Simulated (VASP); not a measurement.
## BP: single point with LDA

BP, a slab with vacuum:

```
CELL_PARAMETERS angstrom
3.24700 0.00000 0.00000
-1.62350 2.81198 0.00000
0.00000 0.00000 28.00000
ATOMIC_POSITIONS crystal
B 0.33333 0.66667 0.51786
P 0.66667 0.33333 0.48214
```

```json
{
  "Program": "VASP 6.6.1",
  "Task": "single point",
  "Functional": "LDA",
  "Potentials or basis": "VASP PAW LDA potentials, release 64 (B, P)",
  "Cutoff": "420 eV",
  "k mesh": "12 × 12 × 1",
  "Occupations": "gaussian, width 0.02 eV",
  "Spin": "no spin polarisation",
  "Dipole correction": "yes",
  "Further INCAR settings": "ALGO = Normal; EDIFF = 1e-06; NBANDS = 11; NELMDL = -8"
}
```

- Largest force: 5.478 eV/Å
- Band gap on the k mesh: zero (bands 4 and 5 overlap by 0.69 eV)

Forces on the atoms (eV/Å):
```
B    0.000  0.000 -5.478
P    0.000  0.000  5.478
```

Levels at points of the mesh, in eV from the Fermi level:
| k point | band 2 | band 3 | band 4 | band 5 | band 6 | band 7 |
| --- | --- | --- | --- | --- | --- | --- |
| (0.00, 0.00, 0.00) | -4.82 | 0.41 | 0.58 | 0.58 | 4.22 | 4.46 |
| (0.50, 0.00, 0.00) | -6.93 | -2.07 | -1.49 | -0.10 | 3.37 | 4.81 |

Run time: 52 s on 1 thread of Intel(R) Xeon(R) Processor (Emerald Rapids), with other jobs on the host, peak memory 0.25 GiB.
